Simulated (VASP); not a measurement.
Input of a VASP 6.6.1 run:

INCAR

```
PREC = Accurate ; ENCUT = 520
EDIFF = 1E-6 ; ISMEAR = -1
SIGMA = 0.02 ; LREAL = False
LASPH = True ; NELM = 80
ALGO = Normal ; ISIF = 2
LWAVE = False ; LCHARG = False
GGA = PE ; NBANDS = 26
```

File KPOINTS:

```
regular mesh
0
Gamma
  12 12 6
```

The input POSCAR:

```
GaN
1.0
    3.0488206689      0.0000000000      0.0000000000
   -1.5244103345      2.6403561509      0.0000000000
    0.0000000000      0.0000000000      5.1836255286
Ga N
2 2
Direct
    0.3333333333      0.6666666667      0.0033708832
    0.6666666667      0.3333333333      0.5033708832
    0.3333333333      0.6666666667      0.3716291168
    0.6666666667      0.3333333333      0.8716291168
```

Potentials or basis: VASP PAW PBE potentials, release 64 (Ga_d, N).

The run is started by

```bash
$ cat potpaw_PBE.64/Ga_d/POTCAR potpaw_PBE.64/N/POTCAR > POTCAR
$ mpirun -np 1 vasp_std > vasp.out
```

Problem. Predict the largest force.

Solution. 0.040 eV/Å.

Problem. What does it give for the pressure?

Solution. 26.5 GPa.

Forces in eV/Å, atoms in the order of the input:
```
Ga   0.000  0.000  0.040
Ga   0.000  0.000  0.040
N    0.000  0.000 -0.040
N    0.000  0.000 -0.040
```

Caveat: the cell differs from its parent crystal (biaxial xy strain -4.2%); the stress differs along the axes, from 17 to 31 GPa.

Timing: the PBE single point behind this (4 atoms in its input) took 2.2 min on one MPI rank of Intel Xeon 8259CL. The host was shared with other jobs, which can slow a run.
